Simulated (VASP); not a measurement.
# NiPt (P4/mmm) in VASP: notebook

NiPt is run at these levels: LDA; tasks: single point.

Program: VASP 6.6.1. These are calculated values, not measurements. Logs are shortened: lines on timing, memory, paths and dates and some standing lists are left out, and cuts for length are marked.

## (1) The cell of the first run

It takes space group P4/mmm (No. 123, tetragonal). The conventional cell has a = 2.746 Å, b = 2.746 Å, c = 3.625 Å, α = 90.00°, β = 90.00°, γ = 90.00°. Ni (site symmetry 4/mmm) has 8 Pt at 2.66 Å and 6 Ni at 2.75 to 3.63 Å within 3.7 Å. Pt (site symmetry 4/mmm) has 8 Ni at 2.66 Å and 6 Pt at 2.75 to 3.63 Å within 3.7 Å.

## (2) Single point, LDA, collinear spin, ferromagnetic start (13.66 Å³/atom)

INCAR reads:

```
SYSTEM = NiPt
  ALGO = Normal
  EDIFF = 1E-6
  ENCUT = 690
  GGA_COMPAT = .False.
  ISIF = 2
  ISMEAR = -1
  ISPIN = 2
  LASPH = .True.
  LCHARG = .False.
  LMAXMIX = 4
  LORBIT = 11
  LREAL = .False.
  LWAVE = .False.
  MAGMOM = 1.5 0.6
  NBANDS = 29
  NELM = 200
  PREC = Accurate
  SIGMA = 0.1
```

KPOINTS reads:

```
k-points
0
Gamma
  11 11 8
  0 0 0
```

POSCAR reads:

```
NiPt
1.0
    2.7456009862      0.0000000000      0.0000000000
    0.0000000000      2.7456009862      0.0000000000
    0.0000000000      0.0000000000      3.6254085579
Ni Pt
1 1
Direct
    0.5000000000      0.5000000000      0.5000000000
    0.0000000000      0.0000000000      0.0000000000
```

Potentials or basis: VASP PAW LDA potentials, release 64 (Ni_sv_GW, Pt_sv_GW).

The run is started by

```bash
$ cat potpaw_LDA.64/Ni_sv_GW/POTCAR potpaw_LDA.64/Pt_sv_GW/POTCAR > POTCAR
$ mpirun -np 1 vasp_std > vasp.out
```

OUTCAR:

```text
SYSTEM = NiPt
   EDIFF = 1E-6
   ENCUT = 690
   ISIF = 2
   ISMEAR = -1
   ISPIN = 2
   LASPH = .True.
   LORBIT = 11
   LREAL = .False.
   NELM = 200
   PREC = Accurate

 ion  position               nearest neighbor table
   1  0.500  0.500  0.500-   2 2.66   2 2.66   2 2.66   2 2.66   2 2.66   2 2.66   2 2.66   2 2.66

   2  0.000  0.000  0.000-   1 2.66   1 2.66   1 2.66   1 2.66   1 2.66   1 2.66   1 2.66   1 2.66

  LATTYP: Found a simple tetragonal cell.
 ALAT       =     2.7456009862
 C/A-ratio  =     1.3204426193

  Lattice vectors:

 A1 = (   2.7456009862,   0.0000000000,   0.0000000000)
 A2 = (   0.0000000000,   2.7456009862,   0.0000000000)
 A3 = (   0.0000000000,   0.0000000000,   3.6254085579)

Analysis of symmetry for initial positions (statically):
=====================================================================
 Subroutine PRICEL returns:
 Original cell was already a primitive cell.

 Routine SETGRP: Setting up the symmetry group for a
 simple tetragonal supercell.

 Subroutine GETGRP returns: Found 16 space group operations
 (whereof 16 operations were pure point group operations)
 out of a pool of 16 trial point group operations.

The static configuration has the point symmetry D_4h.

Analysis of symmetry for dynamics (positions and initial velocities):
=====================================================================
 Subroutine PRICEL returns:
 Original cell was already a primitive cell.

 Routine SETGRP: Setting up the symmetry group for a
 simple tetragonal supercell.

 Subroutine GETGRP returns: Found 16 space group operations
 (whereof 16 operations were pure point group operations)
 out of a pool of 16 trial point group operations.

The dynamic configuration has the point symmetry D_4h.

Analysis of structural, dynamic, and magnetic symmetry:
=====================================================================
 Subroutine PRICEL returns:
 Original cell was already a primitive cell.

 Routine SETGRP: Setting up the symmetry group for a
 simple tetragonal supercell.

 Subroutine GETGRP returns: Found 16 space group operations
 (whereof 16 operations were pure point group operations)
 out of a pool of 16 trial point group operations.

The overall configuration has the point symmetry D_4h.

 Subroutine INISYM returns: Found 16 space group operations
 (whereof 16 operations are pure point group operations),
 and found     1 'primitive' translations

----------------------------------------------------------------------------------------

                                     Primitive cell

  volume of cell :      27.3295

  direct lattice vectors                    reciprocal lattice vectors
     2.745600986  0.000000000  0.000000000     0.364218983  0.000000000  0.000000000
     0.000000000  2.745600986  0.000000000     0.000000000  0.364218983  0.000000000
     0.000000000  0.000000000  3.625408558     0.000000000  0.000000000  0.275830981

  length of vectors
     2.745600986  2.745600986  3.625408558     0.364218983  0.364218983  0.275830981

  position of ions in fractional coordinates (direct lattice)
     0.500000000  0.500000000  0.500000000
     0.000000000  0.000000000  0.000000000

  ion indices of the primitive-cell ions
   primitive index   ion index
                 1           1
                 2           2

----------------------------------------------------------------------------------------

 KPOINTS: k-points

Automatic generation of k-mesh.
 Grid dimensions read from file:
 generate k-points for:   11   11    8

 Generating k-lattice:

  Cartesian coordinates                     Fractional coordinates (reciprocal lattice)
     0.033110817  0.000000000  0.000000000     0.090909091  0.000000000  0.000000000
     0.000000000  0.033110817  0.000000000     0.000000000  0.090909091  0.000000000
     0.000000000  0.000000000  0.034478873     0.000000000  0.000000000  0.125000000

  Length of vectors
     0.033110817  0.033110817  0.034478873

  Shift w.r.t. Gamma in fractional coordinates (k-lattice)
     0.000000000  0.000000000  0.000000000

 Subroutine IBZKPT returns following result:
 ===========================================

 Found    105 irreducible k-points:

 Following reciprocal coordinates:
            Coordinates               Weight
  0.000000  0.000000  0.000000      1.000000
  0.090909  0.000000  0.000000      4.000000
  0.181818  0.000000  0.000000      4.000000
  0.272727  0.000000  0.000000      4.000000
  0.363636  0.000000  0.000000      4.000000
  0.454545  0.000000  0.000000      4.000000
[... 16 lines left out ...]
  0.090909  0.000000  0.125000      8.000000
  0.181818  0.000000  0.125000      8.000000
 [... further k-points ...]
   k-points           NKPTS =    105   k-points in BZ     NKDIM =    105   number of bands    NBANDS=     29
   number of dos      NEDOS =    301   number of ions     NIONS =      2
   total plane-waves  NPLWV =  18432
   dimension x,y,z NGX =    24 NGY =   24 NGZ =   32
   dimension x,y,z NGXF=    48 NGYF=   48 NGZF=   64
   ions per type =               1   1
   NGX,Y,Z   is equivalent  to a cutoff of  14.53, 14.53, 14.67 a.u.
   NGXF,Y,Z  is equivalent  to a cutoff of  29.06, 29.06, 29.35 a.u.
 SYSTEM =  NiPt
   PREC   = accura    normal or accurate (medium, high low for compatibility)
   ISTART =      0    job   : 0-new  1-cont  2-samecut
   ICHARG =      2    charge: 1-file 2-atom 10-const
   ISPIN  =      2    spin polarized calculation?
   LNONCOLLINEAR =      F non collinear calculations
   LSORBIT =      F    spin-orbit coupling
   LASPH  =      T    aspherical Exc in radial PAW
   ENCUT  =  690.0 eV  50.71 Ry    7.12 a.u.   5.88  5.88  7.76*2*pi/ulx,y,z
   NELM   =    200;   NELMIN=  2; NELMDL= -5     # of ELM steps
   EDIFF  = 0.1E-05   stopping-criterion for ELM
   LREAL  =      F    real-space projection
   EDIFFG = 0.1E-04   stopping-criterion for IOM
   NSW    =      0    number of steps for IOM
   IBRION =     -1    ionic relax: 0-MD 1-quasi-New 2-CG
   NFREE  =      0    steps in history (QN), initial steepest desc. (CG)
   ISIF   =      2    stress and relaxation
   ISYM   =      2    0-nonsym 1-usesym 2-fastsym
   POTIM  = 0.5000    time-step for ionic-motion
   TEBEG  =    0.0;   TEEND  =   0.0 temperature during run
   PSTRESS=    0.0 pullay stress
   NELECT =      36.0000    total number of electrons
   NUPDOWN=      -1.0000    fix difference up-down
   EMIN   =  10.00;   EMAX   =-10.00  energy-range for DOS
   EFERMI =   0.00;   METHOD = LEGACY
   ISMEAR =    -1;   SIGMA  =   0.10  broadening in eV -4-tet -1-fermi 0-gaus
   EFERMI_NEDOS =   21; number of points for ismear=-14 and -15
   IALGO  =     38    algorithm
   IMIX   =      4    mixing-type and parameters
     AMIX     =   0.40;   BMIX     =  1.00
     AMIX_MAG =   1.60;   BMIX_MAG =  1.00
  volume/ion in A,a.u.               =      13.66        92.21
  Fermi-wavevector in a.u.,A,eV,Ry     =   1.794589  3.391282 43.818251  3.220551
  Thomas-Fermi vector in A             =   2.856514
   LORBIT       =     11    0 simple, 1 ext, 2 COOP (PROOUT), +10 PAW based schemes
   GGA     = CA    functional components
   LHFCALC =     F    Hartree Fock is set to
   AEXX    =    0.0000 exact exchange contribution
   IVDW    =     0    specifies the selected vdW correction
   LEPSILON=     F    determine dielectric tensor
   LRPA    =     F    only Hartree local field effects (RPA)
 spin polarized calculation
  energy-cutoff  :      690.00
  volume of cell :       27.33
 maximum number of plane-waves:      1155
 NGX is ok and might be reduce to    24

 number of electron      36.0000025 magnetization       0.0025397

 number of electron      36.0000025 magnetization      -0.0102621

 Free energy of the ion-electron system (eV)
  ---------------------------------------------------
  ext. energy  EPLUGINS =         0.00000000
  ---------------------------------------------------
  free energy    TOTEN  =       -14.84744531 eV

  energy without entropy =      -14.71369326  energy(sigma->0) =      -14.78056928

 E-fermi :   8.3739     XC(G=0): -14.0096

 val. band max:        8.3658655198   @ k =   0.4545   0.4545   0.1250
 cond. band min:       8.3792966524   @ k =   0.1818   0.1818   0.3750
 fundamental gap:      0.0134311326
 Fermi energy:         8.3738966617

 spin component 1

 k-point     1 :       0.0000    0.0000    0.0000
  band No.  band energies     occupation
      1     -93.4008      1.00000
      2     -89.8137      1.00000
      3     -54.4496      1.00000
      4     -54.3645      1.00000
      5     -54.3645      1.00000
      6     -44.1419      1.00000
[... 21 lines left out ...]
     28      30.2494      0.00000
     29      31.9513      0.00000

 k-point     2 :       0.0909    0.0000    0.0000
  band No.  band energies     occupation
      1     -93.4002      1.00000
      2     -89.8125      1.00000
      3     -54.4491      1.00000
      4     -54.3674      1.00000
      5     -54.3640      1.00000
      6     -44.1400      1.00000
[... 21 lines left out ...]
     28      30.6362      0.00000
     29      31.5216      0.00000

 k-point     3 :       0.1818    0.0000    0.0000
  band No.  band energies     occupation
      1     -93.3995      1.00000
      2     -89.8098      1.00000
      3     -54.4481      1.00000
      4     -54.3759      1.00000
      5     -54.3633      1.00000
      6     -44.1592      1.00000
[... 638 lines left out ...]
      5     -54.3640      1.00000
      6     -44.1417      1.00000
[... 21 lines left out ...]
     28      30.3852      0.00000
     29      32.0529      0.00000

 k-point    24 :       0.1818    0.0000    0.1250
  band No.  band energies     occupation
      1     -93.3995      1.00000
      2     -89.8098      1.00000
      3     -54.4481      1.00000
      4     -54.3759      1.00000
      5     -54.3633      1.00000
      6     -44.1591      1.00000
[... 21 lines left out ...]
     28      32.1232      0.00000
     29      32.2480      0.00000

 [... further k-points ...]

 spin component 2

 k-point     1 :       0.0000    0.0000    0.0000
  band No.  band energies     occupation
      1     -93.4096      1.00000
      2     -89.8154      1.00000
      3     -54.4582      1.00000
      4     -54.3730      1.00000
      5     -54.3730      1.00000
      6     -44.1439      1.00000
[... 21 lines left out ...]
     28      30.2490      0.00000
     29      31.9508      0.00000

 k-point     2 :       0.0909    0.0000    0.0000
  band No.  band energies     occupation
      1     -93.4090      1.00000
      2     -89.8142      1.00000
      3     -54.4577      1.00000
      4     -54.3758      1.00000
      5     -54.3725      1.00000
      6     -44.1420      1.00000
[... 21 lines left out ...]
     28      30.6358      0.00000
     29      31.5209      0.00000

 k-point     3 :       0.1818    0.0000    0.0000
  band No.  band energies     occupation
      1     -93.4083      1.00000
      2     -89.8115      1.00000
      3     -54.4567      1.00000
      4     -54.3843      1.00000
      5     -54.3717      1.00000
      6     -44.1610      1.00000
[... 638 lines left out ...]
      5     -54.3724      1.00000
      6     -44.1437      1.00000
[... 21 lines left out ...]
     28      30.3846      0.00000
     29      32.0524      0.00000

 k-point    24 :       0.1818    0.0000    0.1250
  band No.  band energies     occupation
      1     -93.4083      1.00000
      2     -89.8115      1.00000
      3     -54.4568      1.00000
      4     -54.3843      1.00000
      5     -54.3718      1.00000
      6     -44.1609      1.00000
[... 21 lines left out ...]
     28      32.1223      0.00000
     29      32.2471      0.00000

 [... further k-points ...]

------------------------ aborting loop because EDIFF is reached ----------------------------------------

  FORCE on cell =-STRESS in cart. coord.  units (eV):
  Direction    XX          YY          ZZ          XY          YZ          ZX
  --------------------------------------------------------------------------------------
  -------------------------------------------------------------------------------------
  Total       -3.5395228     -3.5395228     -3.3220208      0.0000000      0.0000000     -0.0000000
  in kB     -207.5025802   -207.5025802   -194.7516432      0.0000000      0.0000000     -0.0000000
  external PRESSURE =    -203.2522679 kB  Pullay stress =       0.0000000 kB

 VOLUME and BASIS-vectors are now :
 -----------------------------------------------------------------------------
  energy-cutoff  :      690.00
  volume of cell :       27.33
      direct lattice vectors                 reciprocal lattice vectors
     2.745600986  0.000000000  0.000000000     0.364218983  0.000000000  0.000000000
     0.000000000  2.745600986  0.000000000     0.000000000  0.364218983  0.000000000
     0.000000000  0.000000000  3.625408558     0.000000000  0.000000000  0.275830981

 POSITION                                       TOTAL-FORCE (eV/Angst)
 -----------------------------------------------------------------------------------
      1.37280      1.37280      1.81270         0.000000      0.000000      0.000000
      0.00000      0.00000      0.00000         0.000000      0.000000      0.000000
 -----------------------------------------------------------------------------------
    total drift:                                0.000000      0.000000     -0.000000

  FREE ENERGIE OF THE ION-ELECTRON SYSTEM (eV)
  ---------------------------------------------------
  free  energy   TOTEN  =       -14.8474453073 eV

  energy  without entropy=      -14.7136932592  energy(sigma->0) =      -14.78056928

 total charge

# of ion       s       p       d       f       tot
--------------------------------------------------
    1        2.200   6.239   7.832   0.004  16.276
    2        4.337   6.085   7.803   0.019  18.244
--------------------------------------------------
tot          6.537  12.324  15.635   0.023  34.520

 magnetization (x)

# of ion       s       p       d       f       tot
--------------------------------------------------
    1       -0.000   0.000  -0.008  -0.000  -0.008
    2        0.000   0.000  -0.004   0.000  -0.003
--------------------------------------------------
tot          0.000   0.000  -0.012   0.000  -0.012
```

It took 4.9 min on 1 thread of Intel Xeon Platinum 8259CL at 2.50GHz (Skylake/Cascade Lake), shared host; peak memory 0.32 GiB.

Results:

```yaml
Free_energy: -14.8474 eV
Pressure: -20.3 GPa
Band_gap_on_the_k_mesh: zero (filled and empty bands overlap)
Net_moment: -0.01 μB per cell
Valence_electrons_inside_the_program's_atomic_spheres: Ni 16.28; Pt 18.24
```

Stress tensor (GPa, compression positive):
```
-20.75   0.00   0.00
  0.00 -20.75   0.00
  0.00   0.00 -19.48
```

Caveat: the cell stands under tension; the moments typed at the start vanished in this run; spin-orbit coupling is left out, which moves the levels of the heavy elements.

[end of part 1 of 3]

The gap in the log of VASP goes by the Fermi energy; the results here count the filled bands.